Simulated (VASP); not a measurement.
YSb:

```
CELL_PARAMETERS angstrom
0.00000 3.46826 3.46826
3.46826 0.00000 3.46826
3.46826 3.46826 0.00000
ATOMIC_POSITIONS crystal
Y 0.00000 0.00000 0.00000
Sb 0.25000 0.25000 0.25000
```

Base run:

| Property | Result |
| --- | --- |
| Program | VASP 6.6.1 |
| Functional | HSE06 |
| Potentials or basis | VASP PAW PBE potentials, release 64 (Y_sv, Sb) |
| Cutoff | 400 eV |
| k mesh | 4 × 4 × 4 |
| Occupations | gaussian, width 0.01 eV |
| Spin | no spin polarisation |

Its results: band gap on the k mesh 2.14 eV; pressure -0.3 GPa.

The run is repeated on the same cell with these changes: functional from HSE06 to r2SCAN; cutoff from 400 eV to 550 eV. What comes out?

Band gap on the k mesh 1.74 eV; pressure 0.1 GPa.

Caveats: the structure was generated, so it needn't be the stable form of YSb; the PAW data sets were made with another functional, which shifts forces and pressure a little; spin-orbit coupling is left out, which moves the levels of the heavy elements.

A k mesh can miss the band edges.

Wall times with 2 atoms in the input: r2SCAN single point, 2.1 min; HSE06 single point, 3.6 min. They ran on one MPI rank of Intel Xeon 8481C. Launch command: `mpirun -np 1 vasp_std > vasp.out`. The times give a sense of scale, and aren't a controlled comparison. The hosts were shared with other jobs, which can slow a run.
